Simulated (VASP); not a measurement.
# Sm2F (P6/mmm) in VASP: single point with PBE

Aim: the single point of Sm2F with PBE.

All numbers are computed with VASP 6.6.1; they aren't measurements. Logs are shortened: lines on timing, memory, paths and dates and some standing lists are left out, and cuts for length are marked.

**1. The cell of the first run**

The structure is hexagonal, space group P6/mmm (No. 191). The conventional cell has a = 5.521 Å, b = 5.521 Å, c = 3.095 Å, α = 90.00°, β = 90.00°, γ = 120.00°. Within 4.1 Å of Sm (site symmetry -6m2) lie 5 Sm at 3.09 to 3.19 Å and 6 F at 3.54 Å. F (site symmetry 6/mmm) has 2 F at 3.09 Å and 12 Sm at 3.54 Å within 4.1 Å.

The cell was generated, and may not be a known phase.

**2. Single point, PBE**

Input file INCAR:

```
  ALGO = All
  EDIFF = 1E-6
  ENCUT = 800
  GGA = PE
  GGA_COMPAT = F
  ISEARCH = 1
  ISIF = 2
  ISMEAR = 0
  KPAR = 4
  LASPH = T
  LCHARG = F
  LMAXMIX = 6
  LREAL = F
  LWAVE = F
  NBANDS = 26
  NELM = 300
  PREC = Accurate
  SIGMA = 0.1
```

Input file KPOINTS:

```
k-points
0
Gamma
  12 12 16
```

Input file POSCAR:

```
Sm2F
1.0
    5.5208403939      0.0000000000      0.0000000000
   -2.7604201970      4.7811880314      0.0000000000
    0.0000000000      0.0000000000      3.0946185077
Sm F
2 1
Direct
    0.3333333333      0.6666666667      0.5000000000
    0.6666666667      0.3333333333      0.5000000000
    0.0000000000      0.0000000000      0.0000000000
```

Potentials or basis: VASP PAW PBE potentials, release 64 (Sm, F).

Launch:

```console
$ cat potpaw_PBE.64/Sm/POTCAR potpaw_PBE.64/F/POTCAR > POTCAR
$ mpirun -np 4 vasp_std > vasp.out
```

OUTCAR:

```text
EDIFF = 1E-6
   ENCUT = 800
   GGA = PE
   ISIF = 2
   ISMEAR = 0
   LASPH = T
   LREAL = F
   NELM = 300
   PREC = Accurate

 ion  position               nearest neighbor table
   1  0.333  0.667  0.500-   2 3.19   2 3.19   2 3.19
   2  0.667  0.333  0.500-   1 3.19   1 3.19   1 3.19
   3  0.000  0.000  0.000-

  LATTYP: Found a hexagonal cell.
 ALAT       =     5.5208403939
 C/A-ratio  =     0.5605339562

  Lattice vectors:

 A1 = (   5.5208403939,   0.0000000000,   0.0000000000)
 A2 = (  -2.7604201970,   4.7811880314,   0.0000000000)
 A3 = (   0.0000000000,   0.0000000000,   3.0946185077)

Analysis of symmetry for initial positions (statically):
=====================================================================
 Subroutine PRICEL returns:
 Original cell was already a primitive cell.

 Routine SETGRP: Setting up the symmetry group for a
 hexagonal supercell.

 Subroutine GETGRP returns: Found 24 space group operations
 (whereof 24 operations were pure point group operations)
 out of a pool of 24 trial point group operations.

The static configuration has the point symmetry D_6h.

Analysis of symmetry for dynamics (positions and initial velocities):
=====================================================================
 Subroutine PRICEL returns:
 Original cell was already a primitive cell.

 Routine SETGRP: Setting up the symmetry group for a
 hexagonal supercell.

 Subroutine GETGRP returns: Found 24 space group operations
 (whereof 24 operations were pure point group operations)
 out of a pool of 24 trial point group operations.

The dynamic configuration has the point symmetry D_6h.

 Subroutine INISYM returns: Found 24 space group operations
 (whereof 24 operations are pure point group operations),
 and found     1 'primitive' translations

----------------------------------------------------------------------------------------

                                     Primitive cell

  volume of cell :      81.6861

  direct lattice vectors                    reciprocal lattice vectors
     5.520840394  0.000000000  0.000000000     0.181131844  0.104576519  0.000000000
    -2.760420197  4.781188031  0.000000000     0.000000000  0.209153038  0.000000000
[... 77 lines left out ...]
 SYSTEM =  unknown system
   PREC   = accura    normal or accurate (medium, high low for compatibility)
   ISTART =      0    job   : 0-new  1-cont  2-samecut
   ICHARG =      2    charge: 1-file 2-atom 10-const
   ISPIN  =      1    spin polarized calculation?
   LNONCOLLINEAR =      F non collinear calculations
   LSORBIT =      F    spin-orbit coupling
   LASPH  =      T    aspherical Exc in radial PAW
   ENCUT  =  800.0 eV  58.80 Ry    7.67 a.u.  12.73 12.73  7.14*2*pi/ulx,y,z
   NELM   =    300;   NELMIN=  2; NELMDL= -5     # of ELM steps
   EDIFF  = 0.1E-05   stopping-criterion for ELM
   LREAL  =      F    real-space projection
   EDIFFG = 0.1E-04   stopping-criterion for IOM
   NSW    =      0    number of steps for IOM
   IBRION =     -1    ionic relax: 0-MD 1-quasi-New 2-CG
   NFREE  =      0    steps in history (QN), initial steepest desc. (CG)
   ISIF   =      2    stress and relaxation
   ISYM   =      2    0-nonsym 1-usesym 2-fastsym
   POTIM  = 0.5000    time-step for ionic-motion
   TEBEG  =    0.0;   TEEND  =   0.0 temperature during run
   PSTRESS=    0.0 pullay stress
   NELECT =      39.0000    total number of electrons
   NUPDOWN=      -1.0000    fix difference up-down
   EMIN   =  10.00;   EMAX   =-10.00  energy-range for DOS
   EFERMI =   0.00;   METHOD = LEGACY
   ISMEAR =     0;   SIGMA  =   0.10  broadening in eV -4-tet -1-fermi 0-gaus
   EFERMI_NEDOS =   21; number of points for ismear=-14 and -15
   IALGO  =     58    algorithm
   IMIX   =      4    mixing-type and parameters
     AMIX     =   0.40;   BMIX     =  1.00
     AMIX_MAG =   1.60;   BMIX_MAG =  1.00
  volume/ion in A,a.u.               =      27.23       183.75
  Fermi-wavevector in a.u.,A,eV,Ry     =   1.279520  2.417942 22.275060  1.637171
  Thomas-Fermi vector in A             =   2.412000
   LORBIT       =      0    0 simple, 1 ext, 2 COOP (PROOUT), +10 PAW based schemes
   GGA     = PE    functional components
   LHFCALC =     F    Hartree Fock is set to
   AEXX    =    0.0000 exact exchange contribution
   IVDW    =     0    specifies the selected vdW correction
   LEPSILON=     F    determine dielectric tensor
   LRPA    =     F    only Hartree local field effects (RPA)
 non-spin polarized calculation
 Gauss-broadening in eV      SIGMA  =   0.10
  energy-cutoff  :      800.00
  volume of cell :       81.69
 maximum number of plane-waves:      4220
 NGX is ok and might be reduce to    54
   NGX = 25   NGY = 25   NGZ = 15

 number of electron      39.0000004 magnetization

 Free energy of the ion-electron system (eV)
  ---------------------------------------------------
  ext. energy  EPLUGINS =         0.00000000
  ---------------------------------------------------
  free energy    TOTEN  =       -12.25535353 eV

  energy without entropy =      -11.97553214  energy(sigma->0) =      -12.11544283

 E-fermi :   2.4202     XC(G=0):  -9.4279

 val. band max:        2.4226002492   @ k =   0.5000   0.0000   0.1250
 cond. band min:       2.4229382015   @ k =   0.3333   0.2500   0.3125
 fundamental gap:      0.0003379522
 Fermi energy:         2.4201918782

 k-point     1 :       0.0000    0.0000    0.0000
  band No.  band energies     occupation
      1     -37.4999      2.00000
      2     -37.2703      2.00000
      3     -19.5515      2.00000
      4     -17.7398      2.00000
      5     -17.7398      2.00000
      6     -16.7415      2.00000
[... 685 lines left out ...]
     25       2.5914      0.01714
     26       2.6095      0.00818

 [... further k-points ...]
[... 5 lines left out ...]
  --------------------------------------------------------------------------------------
  -------------------------------------------------------------------------------------
  Total       -4.2882343     -4.2882343     -3.9531508      0.0000000     -0.0000000      0.0000000
  in kB      -84.1087056    -84.1087056    -77.5364352      0.0000000     -0.0000000      0.0000000
  external PRESSURE =     -81.9179488 kB  Pullay stress =       0.0000000 kB

 VOLUME and BASIS-vectors are now :
 -----------------------------------------------------------------------------
  energy-cutoff  :      800.00
  volume of cell :       81.69
      direct lattice vectors                 reciprocal lattice vectors
     5.520840394  0.000000000  0.000000000     0.181131844  0.104576519  0.000000000
    -2.760420197  4.781188031  0.000000000     0.000000000  0.209153038  0.000000000
     0.000000000  0.000000000  3.094618508     0.000000000  0.000000000  0.323141608

 POSITION                                       TOTAL-FORCE (eV/Angst)
 -----------------------------------------------------------------------------------
     -0.00000      3.18746      1.54731         0.000000     -0.000000      0.000000
      2.76042      1.59373      1.54731        -0.000000      0.000000     -0.000000
      0.00000      0.00000      0.00000         0.000000      0.000000      0.000000
 -----------------------------------------------------------------------------------
    total drift:                               -0.000000      0.000000      0.000000

  FREE ENERGIE OF THE ION-ELECTRON SYSTEM (eV)
  ---------------------------------------------------
  free  energy   TOTEN  =       -12.2553535252 eV

  energy  without entropy=      -11.9755270928  energy(sigma->0) =      -12.11544031
```

It took 36 min on 4 MPI ranks of Intel Xeon Platinum 8259CL at 2.50GHz (Skylake/Cascade Lake), shared host; peak memory 1.4 GiB.

Results:

```yaml
Free_energy: -12.2554 eV
Pressure: -8.2 GPa
Band_gap_on_the_k_mesh: zero (an odd number of electrons rules out a gap without spin polarisation)
```

Stress tensor (GPa, compression positive):
```
-8.41  0.00  0.00
 0.00 -8.41  0.00
 0.00  0.00 -7.75
```

Levels at points of the mesh, in eV from the Fermi level:
```csv
k point,band 16,band 17,band 18,band 19,band 20,band 21,band 22,band 23
"(0.00, 0.00, 0.00)",-0.23,-0.18,-0.05,-0.05,0.06,0.08,0.08,0.14
"(0.50, 0.00, 0.00)",-0.25,-0.20,-0.11,-0.08,-0.02,0.02,0.05,0.06
"(0.00, 0.00, 0.50)",-0.20,-0.13,-0.03,-0.03,0.04,0.14,0.14,0.21
"(0.50, 0.00, 0.50)",-0.14,-0.05,-0.04,0.03,0.05,0.06,0.08,0.09
```

Caveat: the cell stands under tension; spin-orbit coupling is left out, which moves the levels of the heavy elements; the run has no spin polarisation; semilocal functionals describe open f shells poorly, which spoils levels, moments and volumes. Spin polarisation is off, so any magnetic state and its effect on volume and gap are missing.
